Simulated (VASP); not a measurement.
# HfSi20H10 in VASP: notebook, part 2 of 2

VASP 6.6.1. The steps go on from the part before.

## (4) Single point, LDA

Input file INCAR:

```
PREC = Accurate ; ENCUT = 400
EDIFF = 1E-6 ; ISMEAR = -1
SIGMA = 0.02 ; LREAL = Auto
LASPH = True ; NELM = 120
ALGO = Normal ; ISIF = 2
LWAVE = False ; LCHARG = False
GGA = CA ; NBANDS = 71
GGA_COMPAT = False ; NELMDL = -8
```

Input file KPOINTS:

```
regular mesh
0
Gamma
  1 1 1
```

Input file POSCAR:

```
HfSi20H10
1.0
    7.6791800000      0.0000000000      0.0000000000
    0.0000000000      7.6791800000      0.0000000000
    0.0000000000      0.0000000000     18.2543620000
H Si Hf
10 20 1
Direct
    0.4093926695      0.0000000000      0.0547814270
    0.0906086327      0.0000000000      0.0547814270
    0.9093939718      0.0000000000      0.0547814270
    0.5906099349      0.0000000000      0.0547814270
    0.4093926695      0.5000013022      0.0547814270
    0.0906086327      0.5000013022      0.0547814270
    0.9093939718      0.5000013022      0.0547814270
    0.5906099349      0.5000013022      0.0547814270
    0.2279019374      0.4537333413      0.4628482770
    0.7839508906      0.4244984491      0.4546858444
    0.2500006511      0.0000000000      0.1021947521
    0.7500019533      0.0000000000      0.1021947521
    0.2500006511      0.5000013022      0.1021947521
    0.7500019533      0.5000013022      0.1021947521
    0.2388796720      0.2476175842      0.1683707160
    0.7466291974      0.2566159408      0.1690609620
    0.2469274063      0.7552499095      0.1783354576
    0.7555884873      0.7353519516      0.1753882168
   -0.0094020455      0.2240734037      0.2366721992
    0.4983474798      0.3178334145      0.2298026083
    0.0013022224      0.7129537268      0.2552266686
    0.4943236127      0.7943816918      0.2402494264
   -0.0114986236     -0.0178925354      0.3167790800
    0.4985818798      0.0687833857      0.3005199524
    0.0157959574      0.4465320516      0.3166914297
    0.5154977485      0.5110962368      0.3300087946
    0.2520842069      0.0619206738      0.3809774343
    0.7491424866      0.0368268487      0.3918460694
    0.2610825635      0.3791550660      0.3867952219
    0.7603155545      0.3612755529      0.3772796880
    0.5037517027      0.8203349837      0.3874580771
```

On the command line:

```
> cat potpaw_LDA.64/H/POTCAR potpaw_LDA.64/Si/POTCAR potpaw_LDA.64/Hf_pv/POTCAR > POTCAR
> mpirun -np 1 vasp_gam > vasp.out
```

It took 1.8 min on 1 thread of Intel Xeon 8481C, shared host; peak memory 0.46 GiB.

Results (log left out):

```yaml
Free_energy: -150.6581 eV
Largest_force: 1.634 eV/Å
```

Forces in eV/Å, atoms in the order of the input:
```
H   -0.739 -0.216  0.062
H    0.733  0.028  0.077
H   -0.747  0.143  0.100
H    0.751 -0.216  0.093
H   -0.778 -0.068  0.117
H    0.710  0.296 -0.064
H   -0.670  0.206 -0.073
H    0.784  0.044  0.050
H    0.094 -0.171 -0.138
H   -0.126  0.096  0.201
Si   0.087 -0.363 -0.277
Si  -0.039 -0.625  0.199
Si  -0.244  0.521 -0.181
Si   0.172 -0.041 -1.128
Si   0.269  0.413  0.313
Si   0.260 -0.594 -0.062
Si  -0.688 -0.722 -0.379
Si  -0.430  1.417  0.689
Si   0.260 -0.528  0.038
Si  -0.648 -0.489  0.625
Si   0.022  0.764 -0.191
Si   1.189 -0.382  0.800
Si   0.577  0.077 -0.274
Si   0.331  0.002 -0.280
Si  -0.132  0.085  0.482
Si  -0.474 -0.065 -0.267
Si   0.054 -0.634  0.348
Si  -0.059  0.672 -0.356
Si  -0.216 -0.005 -0.183
Si   0.503 -0.202  0.305
Hf  -0.807  0.556 -0.646
```

Levels at points of the mesh, in eV from the Fermi level:
| k point | band 48 | band 49 | band 50 | band 51 | band 52 | band 53 |
| --- | --- | --- | --- | --- | --- | --- |
| (0.00, 0.00, 0.00) | -0.68 | -0.54 | -0.26 | 0.26 | 0.81 | 1.08 |

Caveat: the k points lie up to 0.82 Å⁻¹ apart, too coarse for converged energies, forces and pressures; there is no dipole correction, which matters where the two faces differ; spin-orbit coupling is left out, which moves the levels of the heavy elements.

## (5) Single point, LDA

Input file INCAR:

```
PREC = Accurate
ENCUT = 400
EDIFF = 1E-6
ISMEAR = -1
SIGMA = 0.02
LREAL = Auto
LASPH = True
NELM = 120
ALGO = Normal
ISIF = 2
LWAVE = False
LCHARG = False
NBANDS = 71
GGA_COMPAT = False
NELMDL = -8
```

Input file KPOINTS:

```
Automatic mesh
0
Gamma
  1 1 1
```

Input file POSCAR:

```
HfSi20H10
1.0
    7.6791800000      0.0000000000      0.0000000000
    0.0000000000      7.6791800000      0.0000000000
    0.0000000000      0.0000000000     18.2543620000
H Si Hf
10 20 1
Direct
    0.4093926695      0.0000000000      0.0547814270
    0.0906086327      0.0000000000      0.0547814270
    0.9093939718      0.0000000000      0.0547814270
    0.5906099349      0.0000000000      0.0547814270
    0.4093926695      0.5000013022      0.0547814270
    0.0906086327      0.5000013022      0.0547814270
    0.9093939718      0.5000013022      0.0547814270
    0.5906099349      0.5000013022      0.0547814270
    0.2626712748      0.4323378277      0.4696137833
    0.7297523954      0.4130128477      0.4567072791
    0.2500006511      0.0000000000      0.1021947521
    0.7500019533      0.0000000000      0.1021947521
    0.2500006511      0.5000013022      0.1021947521
    0.7500019533      0.5000013022      0.1021947521
    0.2396870499      0.2477998953      0.1739967686
    0.7383079964      0.2452345172      0.1679653334
    0.2327722491      0.7480746642      0.1751417004
    0.7542992872      0.7627507104      0.1778150340
   -0.0173325798      0.2077695796      0.2427858065
    0.4871353452      0.3140830141      0.2334510513
   -0.0032164893      0.7224859946      0.2580424339
    0.4996497022      0.7992910701      0.2475901376
   -0.0073575564     -0.0246901362      0.3200057060
    0.5128933037      0.0698121414      0.2995174523
    0.0276982699      0.4478863629      0.3221969631
    0.5135313927      0.5098851700      0.3308359942
    0.2559908740      0.0546672952      0.3810103032
    0.7507963090      0.0473097388      0.3951767802
    0.2721254092      0.3751442211      0.3903231458
    0.7761505786      0.3574470191      0.3807254398
    0.5091429033      0.8258564065      0.3879456318
```

On the command line:

```
> cat potpaw_LDA.64/H/POTCAR potpaw_LDA.64/Si/POTCAR potpaw_LDA.64/Hf_pv/POTCAR > POTCAR
> mpirun -np 1 vasp_gam > vasp.out
```

It took 1.9 min on 1 thread of Intel Xeon 8481C, shared host; peak memory 0.46 GiB.

It converged, with:

```yaml
Free_energy: -150.4103 eV
Largest_force: 1.694 eV/Å
```

Forces in eV/Å, atoms in the order of the input:
```
H   -0.753 -0.204  0.062
H    0.741  0.125 -0.008
H   -0.645  0.123  0.103
H    0.724 -0.294  0.058
H   -0.762 -0.037  0.183
H    0.697  0.167 -0.051
H   -0.711  0.172 -0.069
H    0.833  0.052  0.069
H   -0.120  0.010 -0.105
H    0.225  0.237  0.465
Si   0.014 -0.210  0.162
Si  -0.127 -0.231 -0.499
Si  -0.397 -0.167  0.038
Si   0.288  0.689  0.058
Si  -1.036 -0.153 -0.353
Si   0.207  1.222  0.709
Si   1.103  0.309  0.607
Si  -0.363 -1.579  0.492
Si   0.470  1.084 -0.607
Si   0.705  0.029  0.196
Si   0.039 -0.650 -0.527
Si  -0.497 -0.864 -0.978
Si   0.243  0.423  0.512
Si  -0.182  0.097  0.295
Si  -0.556 -0.114 -0.135
Si   0.628 -0.089 -0.126
Si   0.422 -0.309  0.457
Si   0.439  0.333 -0.449
Si  -0.109 -0.450 -0.226
Si  -0.710  0.203 -0.110
Hf  -0.810  0.077 -0.221
```

Levels at points of the mesh, in eV from the Fermi level:
```csv
k point,band 48,band 49,band 50,band 51,band 52,band 53
"(0.00, 0.00, 0.00)",-0.67,-0.56,-0.25,0.25,0.75,1.04
```

Caveat: the k points lie up to 0.82 Å⁻¹ apart, too coarse for converged energies, forces and pressures; there is no dipole correction, which matters where the two faces differ; spin-orbit coupling is left out, which moves the levels of the heavy elements.

## (6) Single point, LDA

Input file INCAR:

```
  PREC = Accurate
  ENCUT = 400
  EDIFF = 1E-6
  ISMEAR = -1
  SIGMA = 0.02
  LREAL = Auto
  LASPH = T
  NELM = 120
  ALGO = Normal
  ISIF = 2
  LWAVE = F
  LCHARG = T
  LELF = T
  LVHAR = T
  NBANDS = 71
  GGA_COMPAT = F
  NELMDL = -8
```

Input file KPOINTS:

```
regular mesh
0
Gamma
  1 1 1
```

Input file POSCAR:

```
HfSi20H10
1.0
    7.6791800000      0.0000000000      0.0000000000
    0.0000000000      7.6791800000      0.0000000000
    0.0000000000      0.0000000000     18.2543620000
H Si Hf
10 20 1
Direct
    0.4093926695      0.0000000000      0.0547814270
    0.0906086327      0.0000000000      0.0547814270
    0.9093939718      0.0000000000      0.0547814270
    0.5906099349      0.0000000000      0.0547814270
    0.4093926695      0.5000013022      0.0547814270
    0.0906086327      0.5000013022      0.0547814270
    0.9093939718      0.5000013022      0.0547814270
    0.5906099349      0.5000013022      0.0547814270
    0.2455861173      0.4459330293      0.4664474168
    0.8306485849      0.4819394779      0.4625031540
    0.2500006511      0.0000000000      0.1021947521
    0.7500019533      0.0000000000      0.1021947521
    0.2500006511      0.5000013022      0.1021947521
    0.7500019533      0.5000013022      0.1021947521
    0.2238780703      0.2578009631      0.1699319867
    0.7145815048      0.2677499421      0.1682775876
    0.2695990978      0.7497284866      0.1849037507
    0.7764370675      0.7300519066      0.1815073022
   -0.0236744027      0.2688307866      0.2276551763
    0.4822389891      0.3033396795      0.2451687986
    0.0064069341      0.7398967077      0.2611540190
    0.5252774385      0.7652770218      0.2546240729
   -0.0033206671      0.0253933363      0.3143358283
    0.5458785964      0.0436244495      0.3044587370
    0.0286358700      0.4668597428      0.3165051728
    0.5302649502      0.4809237445      0.3473964196
    0.2828036327      0.0463460942      0.3855900305
    0.7741191117      0.0457991608      0.3987540074
    0.2717998536      0.3668881313      0.3887454407
    0.7979888478      0.3692972427      0.3930841297
    0.5273740165      0.8064532932      0.4027201827
```

Potentials or basis: VASP PAW LDA potentials, release 64 (H, Si, Hf_pv).

On the command line:

```
> cat potpaw_LDA.64/H/POTCAR potpaw_LDA.64/Si/POTCAR potpaw_LDA.64/Hf_pv/POTCAR > POTCAR
> mpirun -np 1 vasp_gam > vasp.out
```

It took 2.3 min on 1 thread of Intel Xeon 8481C, shared host; peak memory 0.46 GiB.

The run converged. Its results:

* Free energy: -149.4150 eV
* Largest force: 2.048 eV/Å

Forces in eV/Å, atoms in the order of the input:
```
H   -0.762  0.037  0.077
H    0.768 -0.192  0.175
H   -0.802  0.261  0.150
H    0.764 -0.395  0.093
H   -0.735 -0.104  0.053
H    0.744  0.371  0.052
H   -0.745 -0.091 -0.022
H    0.730  0.474 -0.022
H   -0.134 -0.367 -0.446
H   -0.218 -0.563 -0.192
Si   0.330 -0.244  0.763
Si  -0.142 -0.365  0.892
Si   0.312  1.073  0.066
Si   0.176  0.854 -1.141
Si   1.733 -0.825 -0.155
Si   0.748 -1.853  0.209
Si  -0.848  0.083 -0.274
Si  -1.173  1.324 -0.241
Si  -1.009 -1.277  1.244
Si  -0.583 -0.381 -0.172
Si   1.410  0.712 -0.102
Si   0.179 -0.051  0.172
Si   1.073 -0.655 -0.185
Si  -0.225  0.094  0.234
Si   0.158  0.195  0.703
Si   0.270  1.019 -0.480
Si  -0.448 -0.350 -0.256
Si  -0.261  0.323 -0.141
Si  -0.589  0.065  0.440
Si  -0.244  0.280  0.125
Hf  -0.476  0.548 -1.622
```

Levels at points of the mesh, in eV from the Fermi level:
```csv
k point,band 46,band 47,band 48,band 49,band 50,band 51,band 52,band 53,band 54,band 55
"(0.00, 0.00, 0.00)",-1.04,-1.03,-0.86,-0.73,-0.19,0.19,0.63,0.84,1.04,1.13
```

Caveat: the k points lie up to 0.82 Å⁻¹ apart, too coarse for converged energies, forces and pressures; the atoms stand as in a frame of molecular dynamics; there is no dipole correction, which matters where the two faces differ; spin-orbit coupling is left out, which moves the levels of the heavy elements.

## (7) Overview

| cell | largest force (eV/Å) |
| --- | --- |
| as given, atomic positions A | 2.12 |
| as given, atomic positions B | 1.95 |
| as given, atomic positions C | 1.63 |
| as given, atomic positions D | 1.69 |
| as given, atomic positions E | 2.05 |

Alike in all rows: task single point; level LDA; potentials or basis VASP PAW LDA potentials, release 64 (H, Si, Hf_pv); no spin polarisation; k mesh 1 × 1 × 1; cutoff (eV) 400; smearing fermi-dirac 0.02 eV.

Caveats: all runs use coarse meshes; there is no dipole correction, which matters where the two faces differ; spin-orbit coupling is left out, which moves the levels of the heavy elements; the atoms stand as in a frame of molecular dynamics (at least some runs).

Absolute energies hang on the potentials; compare differences alone.
